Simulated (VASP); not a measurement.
# SrCl2 (P-3m1) in VASP: single point with HSE06

Aim: the single point of SrCl2 with HSE06.

All numbers are computed with VASP 6.6.1; they aren't measurements. Logs are shortened: lines on timing, memory, paths and dates and some standing lists are left out, and cuts for length are marked.

### 1 The cell of the first run

Symmetry: P-3m1, No. 164, trigonal system. Conventional cell: a = 4.407 Å, b = 4.407 Å, c = 5.596 Å, α = 90.00°, β = 90.00°, γ = 120.00°. Sr (site symmetry -3m) has 6 Cl at 2.90 Å within 3.8 Å. Within 3.8 Å of Cl (site symmetry 3m) lie 3 Sr at 2.90 Å and 6 Cl at 3.77 to 3.79 Å.

### 2 Single point, HSE06

Contents of POSCAR:

```
SrCl2
1.0
    4.4072489055      0.0000000000      0.0000000000
   -2.2036244528      3.8167895130      0.0000000000
    0.0000000000      0.0000000000      5.5960650195
Sr Cl
1 2
Direct
    0.0000000000      0.0000000000      0.0000000000
    0.3333333333      0.6666666667      0.2486950203
    0.6666666667      0.3333333333      0.7513049797
```

Contents of INCAR.step1:

```
SYSTEM = SrCl2
ALGO     = Normal         ! electronic algorithm
EDIFF    = 1E-5           ! SCF threshold, eV
ENCUT    = 520            ! plane-wave cutoff, eV
GGA      = PE             ! functional
ISIF     = 2              ! what is computed and relaxed
ISMEAR   = 0              ! smearing method
LASPH    = .True.         ! aspherical terms in the spheres
LREAL    = .False.        ! projectors in reciprocal space
LWAVE    = .True.         ! write WAVECAR
NBANDS   = 19             ! bands
NELM     = 80             ! most SCF steps
PREC     = Accurate       ! precision mode
SIGMA    = 0.01           ! smearing width, eV
```

Contents of INCAR.step2:

```
SYSTEM = SrCl2
ALGO     = Normal         ! electronic algorithm
EDIFF    = 1E-7           ! SCF threshold, eV
ENCUT    = 520            ! plane-wave cutoff, eV
GGA      = PE             ! functional
HFSCREEN = 0.2079         ! screening, 1/A
ISIF     = 2              ! what is computed and relaxed
ISMEAR   = 0              ! smearing method
ISTART   = 1            
LASPH    = .True.         ! aspherical terms in the spheres
LCHARG   = .True.         ! write CHGCAR
LELF     = .True.         ! ELF
LHFCALC  = .True.         ! exact exchange
LREAL    = .False.        ! projectors in reciprocal space
LVHAR    = .True.       
LWAVE    = .False.        ! write WAVECAR
NBANDS   = 19             ! bands
NELM     = 80             ! most SCF steps
PREC     = Accurate       ! precision mode
PRECFOCK = Normal       
SIGMA    = 0.01           ! smearing width, eV
```

Contents of KPOINTS:

```
k-points
0
Gamma
  6 6 2
  0 0 0
```

Potentials or basis: VASP PAW PBE potentials, release 64 (Sr_sv, Cl).

The run is started by

```sh
$ cat potpaw_PBE.64/Sr_sv/POTCAR potpaw_PBE.64/Cl/POTCAR > POTCAR
$ cp INCAR.step1 INCAR
$ mpirun -np 1 vasp_std > vasp.out
$ cp INCAR.step2 INCAR
$ mpirun -np 1 vasp_std > vasp.out
```

OUTCAR:

```text
SYSTEM = SrCl2
   EDIFF = 1E-7
   ENCUT = 520
   GGA = PE
   HFSCREEN = 0.2079
   ISIF = 2
   ISMEAR = 0
   ISTART = 1
   LASPH = .True.
   LHFCALC = .True.
   LREAL = .False.
   NELM = 80
   PREC = Accurate
   PRECFOCK = Normal

 ion  position               nearest neighbor table
   1  0.000  0.000  0.000-   2 2.90   3 2.90   3 2.90   2 2.90   3 2.90   2 2.90
   2  0.333  0.667  0.249-   1 2.90   1 2.90   1 2.90
   3  0.667  0.333  0.751-   1 2.90   1 2.90   1 2.90

  LATTYP: Found a hexagonal cell.
 ALAT       =     4.4072489055
 C/A-ratio  =     1.2697410878

  Lattice vectors:

 A1 = (   4.4072489055,   0.0000000000,   0.0000000000)
 A2 = (  -2.2036244528,   3.8167895130,   0.0000000000)
 A3 = (   0.0000000000,   0.0000000000,   5.5960650195)

Analysis of symmetry for initial positions (statically):
=====================================================================
 Subroutine PRICEL returns:
 Original cell was already a primitive cell.

 Routine SETGRP: Setting up the symmetry group for a
 hexagonal supercell.

 Subroutine GETGRP returns: Found 12 space group operations
 (whereof 12 operations were pure point group operations)
 out of a pool of 24 trial point group operations.

The static configuration has the point symmetry D_3d.

Analysis of symmetry for dynamics (positions and initial velocities):
=====================================================================
 Subroutine PRICEL returns:
 Original cell was already a primitive cell.

 Routine SETGRP: Setting up the symmetry group for a
 hexagonal supercell.

 Subroutine GETGRP returns: Found 12 space group operations
 (whereof 12 operations were pure point group operations)
 out of a pool of 24 trial point group operations.

The dynamic configuration has the point symmetry D_3d.

 Subroutine INISYM returns: Found 12 space group operations
 (whereof 12 operations are pure point group operations),
 and found     1 'primitive' translations

----------------------------------------------------------------------------------------

                                     Primitive cell

  volume of cell :      94.1344

  direct lattice vectors                    reciprocal lattice vectors
     4.407248906  0.000000000  0.000000000     0.226898916  0.131000150  0.000000000
    -2.203624453  3.816789513  0.000000000     0.000000000  0.262000301  0.000000000
     0.000000000  0.000000000  5.596065020     0.000000000  0.000000000  0.178696994

  length of vectors
     4.407248906  4.407248906  5.596065020     0.262000301  0.262000301  0.178696994

  position of ions in fractional coordinates (direct lattice)
     0.000000000  0.000000000  0.000000000
     0.333333333  0.666666667  0.248695020
     0.666666667  0.333333333  0.751304980

  ion indices of the primitive-cell ions
   primitive index   ion index
                 1           1
                 2           2
                 3           3

----------------------------------------------------------------------------------------

 KPOINTS: k-points

Automatic generation of k-mesh.
 Grid dimensions read from file:
 generate k-points for:    6    6    2

 Generating k-lattice:

  Cartesian coordinates                     Fractional coordinates (reciprocal lattice)
     0.037816486  0.021833358  0.000000000     0.166666667  0.000000000  0.000000000
     0.000000000  0.043666717  0.000000000     0.000000000  0.166666667  0.000000000
     0.000000000  0.000000000  0.089348497     0.000000000  0.000000000  0.500000000

  Length of vectors
     0.043666717  0.043666717  0.089348497

  Shift w.r.t. Gamma in fractional coordinates (k-lattice)
     0.000000000  0.000000000  0.000000000

 Subroutine IBZKPT returns following result:
 ===========================================

 Found     14 irreducible k-points:

 Following reciprocal coordinates:
            Coordinates               Weight
  0.000000  0.000000  0.000000      1.000000
  0.166667  0.000000  0.000000      6.000000
  0.333333  0.000000  0.000000      6.000000
  0.500000 -0.000000  0.000000      3.000000
  0.166667  0.166667  0.000000      6.000000
  0.333333  0.166667  0.000000     12.000000
  0.333333  0.333333  0.000000      2.000000
  0.000000  0.000000  0.500000      1.000000
  0.166667  0.000000  0.500000      6.000000
  0.333333  0.000000  0.500000      6.000000
  0.500000 -0.000000  0.500000      3.000000
  0.166667  0.166667  0.500000      6.000000
  0.333333  0.166667  0.500000     12.000000
  0.333333  0.333333  0.500000      2.000000
   k-points           NKPTS =     14   k-points in BZ     NKDIM =     72   number of bands    NBANDS=     19
   number of dos      NEDOS =    301   number of ions     NIONS =      3
   total plane-waves  NPLWV =  54432
   dimension x,y,z NGX =    36 NGY =   36 NGZ =   42
   dimension x,y,z NGXF=    72 NGYF=   72 NGZF=   84
   ions per type =               1   2
   NGX,Y,Z   is equivalent  to a cutoff of  13.58, 13.58, 12.48 a.u.
   NGXF,Y,Z  is equivalent  to a cutoff of  27.16, 27.16, 24.95 a.u.
 SYSTEM =  SrCl2
   PREC   = accura    normal or accurate (medium, high low for compatibility)
   ISTART =      1    job   : 0-new  1-cont  2-samecut
   ICHARG =      0    charge: 1-file 2-atom 10-const
   ISPIN  =      1    spin polarized calculation?
   LNONCOLLINEAR =      F non collinear calculations
   LSORBIT =      F    spin-orbit coupling
   LASPH  =      T    aspherical Exc in radial PAW
   ENCUT  =  520.0 eV  38.22 Ry    6.18 a.u.   8.19  8.19 10.40*2*pi/ulx,y,z
   NELM   =     80;   NELMIN=  2; NELMDL=  0     # of ELM steps
   EDIFF  = 0.1E-06   stopping-criterion for ELM
   LREAL  =      F    real-space projection
   EDIFFG = 0.1E-05   stopping-criterion for IOM
   NSW    =      0    number of steps for IOM
   IBRION =     -1    ionic relax: 0-MD 1-quasi-New 2-CG
   NFREE  =      0    steps in history (QN), initial steepest desc. (CG)
   ISIF   =      2    stress and relaxation
   ISYM   =      3    0-nonsym 1-usesym 2-fastsym
   POTIM  = 0.5000    time-step for ionic-motion
   TEBEG  =    0.0;   TEEND  =   0.0 temperature during run
   PSTRESS=    0.0 pullay stress
   NELECT =      24.0000    total number of electrons
   NUPDOWN=      -1.0000    fix difference up-down
   EMIN   =  10.00;   EMAX   =-10.00  energy-range for DOS
   EFERMI =   0.00;   METHOD = LEGACY
   ISMEAR =     0;   SIGMA  =   0.01  broadening in eV -4-tet -1-fermi 0-gaus
   EFERMI_NEDOS =   21; number of points for ismear=-14 and -15
   IALGO  =     38    algorithm
   IMIX   =      1    mixing-type and parameters
     AMIX     =   0.40;   BMIX     =  1.00
     AMIX_MAG =   1.60;   BMIX_MAG =  1.00
  volume/ion in A,a.u.               =      31.38       211.75
  Fermi-wavevector in a.u.,A,eV,Ry     =   1.038076  1.961679 14.661657  1.077601
  Thomas-Fermi vector in A             =   2.172543
   LORBIT       =      0    0 simple, 1 ext, 2 COOP (PROOUT), +10 PAW based schemes
   GGA     = PE    functional components
   LHFCALC =     T    Hartree Fock is set to
   PRECFOCK=normal    Normal, Fast or Accurate (Low or Medium for compatibility)
   ENCUT4O =  -1.0   cutoff for four orbital integrals eV
   NKREDX  =     1    reduce k-point grid by
   NKREDY  =     1    reduce k-point grid by
   NKREDZ  =     1    reduce k-point grid by
   AEXX    =    0.2500 exact exchange contribution
   HFSCREEN=    0.2079 screening length (either q_TF or 0.3 A-1)
   HFSCREENC=   0.2079 screening length for correlation (either q_TF or 0.3 A-1)
   ENCUTFOCK=  -1.0 apply spherical cutoff to Coloumb kernel
   IVDW    =     0    specifies the selected vdW correction
   LEPSILON=     F    determine dielectric tensor
   LRPA    =     F    only Hartree local field effects (RPA)
 non-spin polarized calculation
 Gauss-broadening in eV      SIGMA  =   0.01
  energy-cutoff  :      520.00
  volume of cell :       94.13
 maximum number of plane-waves:      2570
 NGX is ok and might be reduce to    36

 number of electron      24.0000002 magnetization

 Free energy of the ion-electron system (eV)
  ---------------------------------------------------
  ext. energy  EPLUGINS =         0.00000000
  ---------------------------------------------------
  free energy    TOTEN  =       -14.60582434 eV

  energy without entropy =      -14.60582434  energy(sigma->0) =      -14.60582434

 E-fermi :  -1.5508     XC(G=0):  -6.5208

 val. band max:       -1.6985596745   @ k =   0.0000   0.0000   0.0000
 cond. band min:       4.7521140693   @ k =   0.0000   0.0000   0.0000
 fundamental gap:      6.4506737438
 Fermi energy:        -1.5508280243

 k-point     1 :       0.0000    0.0000    0.0000
  band No.  band energies     occupation
      1     -36.4155      2.00000
      2     -17.4952      2.00000
      3     -17.1211      2.00000
      4     -17.1211      2.00000
      5     -15.8300      2.00000
      6     -14.9854      2.00000
[... 11 lines left out ...]
     18       8.1639      0.00000
     19       8.1639      0.00000

 k-point     2 :       0.1667    0.0000    0.0000
  band No.  band energies     occupation
      1     -36.4129      2.00000
      2     -17.4459      2.00000
      3     -17.3113      2.00000
      4     -17.1331      2.00000
      5     -15.5963      2.00000
      6     -15.0821      2.00000
[... 11 lines left out ...]
     18       8.2515      0.00000
     19       8.9627      0.00000

 k-point     3 :       0.3333    0.0000    0.0000
  band No.  band energies     occupation
      1     -36.4078      2.00000
      2     -17.6164      2.00000
      3     -17.2930      2.00000
      4     -17.1570      2.00000
      5     -15.4239      2.00000
      6     -15.1028      2.00000
[... 11 lines left out ...]
     18       8.7355      0.00000
     19       9.6873      0.00000

 k-point     4 :       0.5000   -0.0000    0.0000
  band No.  band energies     occupation
      1     -36.4053      2.00000
      2     -17.7290      2.00000
      3     -17.2163      2.00000
      4     -17.1689      2.00000
      5     -15.5180      2.00000
      6     -14.9695      2.00000
[... 187 lines left out ...]
     18       8.5799      0.00000
     19       9.2686      0.00000

 k-point    13 :       0.3333    0.1667    0.5000
  band No.  band energies     occupation
      1     -36.4052      2.00000
      2     -17.6347      2.00000
      3     -17.3076      2.00000
      4     -17.2117      2.00000
      5     -15.4188      2.00000
      6     -15.0313      2.00000
[... 11 lines left out ...]
     18       8.8594      0.00000
     19       9.3623      0.00000

 k-point    14 :       0.3333    0.3333    0.5000
  band No.  band energies     occupation
      1     -36.4040      2.00000
      2     -17.5033      2.00000
      3     -17.5033      2.00000
      4     -17.2132      2.00000
      5     -15.1962      2.00000
      6     -15.1962      2.00000
[... 11 lines left out ...]
     18       8.7105      0.00000
     19       9.8585      0.00000

------------------------ aborting loop because EDIFF is reached ----------------------------------------

  FORCE on cell =-STRESS in cart. coord.  units (eV):
  Direction    XX          YY          ZZ          XY          YZ          ZX
  --------------------------------------------------------------------------------------
  -------------------------------------------------------------------------------------
  Total        0.4991110      0.4991110      0.5093296     -0.0000000      0.0000000      0.0000000
  in kB        8.4949179      8.4949179      8.6688400     -0.0000000      0.0000000      0.0000000
  external PRESSURE =       8.5528919 kB  Pullay stress =       0.0000000 kB

 VOLUME and BASIS-vectors are now :
 -----------------------------------------------------------------------------
  energy-cutoff  :      520.00
  volume of cell :       94.13
      direct lattice vectors                 reciprocal lattice vectors
     4.407248906  0.000000000  0.000000000     0.226898916  0.131000150  0.000000000
    -2.203624453  3.816789513  0.000000000     0.000000000  0.262000301  0.000000000
     0.000000000  0.000000000  5.596065020     0.000000000  0.000000000  0.178696994

 POSITION                                       TOTAL-FORCE (eV/Angst)
 -----------------------------------------------------------------------------------
      0.00000      0.00000      0.00000         0.000000      0.000000      0.000000
     -0.00000      2.54453      1.39171        -0.000000     -0.000000     -0.037054
      2.20362      1.27226      4.20435         0.000000      0.000000      0.037054
 -----------------------------------------------------------------------------------
    total drift:                               -0.000000     -0.000000     -0.000005

  FREE ENERGIE OF THE ION-ELECTRON SYSTEM (eV)
  ---------------------------------------------------
  free  energy   TOTEN  =       -14.6058243362 eV

  energy  without entropy=      -14.6058243362  energy(sigma->0) =      -14.60582434
```

Run time: 43 min. Hardware: 1 thread of Intel Xeon Platinum 8375C at 2.90GHz (Ice Lake), shared host; peak memory 0.35 GiB.

What came out:

- Free energy: -14.6058 eV
- Pressure: 0.9 GPa
- Largest force: 0.037 eV/Å
- Band gap on the k mesh: 6.45 eV

Forces on the atoms (eV/Å):
```
Sr   0.000  0.000  0.000
Cl   0.000  0.000 -0.037
Cl   0.000  0.000  0.037
```

Levels at points of the mesh, in eV from the valence-band top:
```
           k point  band 10  band 11  band 12  band 13  band 14  band 15
(0.00, 0.00, 0.00)    -0.48    -0.48     0.00     6.45     8.20     8.20
(0.50, 0.00, 0.00)    -1.02    -0.98    -0.84     6.81     8.45     9.42
(0.00, 0.00, 0.50)    -0.99    -0.67    -0.67     7.91     7.91     8.03
(0.50, 0.00, 0.50)    -0.81    -0.59    -0.31     7.57     9.07     9.10
```

Caveat: the k points lie up to 0.56 Å⁻¹ apart; the PAW data sets were made with another functional, which shifts forces and pressure a little. A k mesh can miss the band edges.
